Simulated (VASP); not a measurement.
Here is a VASP 6.6.1 calculation.

INCAR

```
PREC     = Accurate       # precision mode
ENCUT    = 600            # plane-wave cutoff, eV
EDIFF    = 1E-6           # SCF threshold, eV
ISMEAR   = 0              # smearing method
SIGMA    = 0.15           # smearing width, eV
LREAL    = False          # projectors in reciprocal space
LASPH    = True           # aspherical terms in the spheres
NELM     = 120            # most SCF steps
ALGO     = Normal         # electronic algorithm
ISIF     = 2              # what is computed and relaxed
LWAVE    = False          # write WAVECAR
LCHARG   = False          # write CHGCAR
GGA      = PE             # functional
NBANDS   = 27             # bands
GGA_COMPAT= False
```

The input KPOINTS:

```
Automatic mesh
0
Gamma
  4 4 3
```

Contents of POSCAR:

```
CdSnO2
1.0
    3.5966827009      0.0000000028      0.0000000000
   -1.7983413529      3.1148185870      0.0000000000
    0.0000000000      0.0000000000      6.2548284332
Cd Sn O
1 1 2
Direct
    0.3333333333      0.6666666667      0.3110184689
    0.6666666667      0.3333333333      0.8414454638
    0.3333333333      0.6666666667      0.6752997935
    0.0000000000      0.0000000000      0.1884773737
```

Potentials or basis: VASP PAW PBE potentials, release 64 (Cd, Sn_d, O).

Launch:

```bash
$ cat potpaw_PBE.64/Cd/POTCAR potpaw_PBE.64/Sn_d/POTCAR potpaw_PBE.64/O/POTCAR > POTCAR
$ mpirun -np 1 vasp_std > vasp.out
```

**Question.** Predict the pressure.

**Answer.** 0.2 GPa.

**Question.** Predict the band gap on the k mesh.

**Answer.** 0.58 eV, indirect (least direct gap 1.21 eV).

**Question.** What does it give for the largest force?

**Answer.** 0.071 eV/Å.

Forces on the atoms (eV/Å):
```
Cd   0.000  0.000  0.029
Sn   0.000  0.000  0.048
O    0.000  0.000 -0.006
O    0.000  0.000 -0.071
```

Caveat: the k points lie up to 0.50 Å⁻¹ apart; spin-orbit coupling is left out, which moves the levels of the heavy elements. A k mesh can miss the band edges.

Run time: the PBE single point behind this (4 atoms in its input) took 14 s on one MPI rank of Intel Xeon Platinum 8559C (Emerald Rapids). The host was shared, so the time is rough.
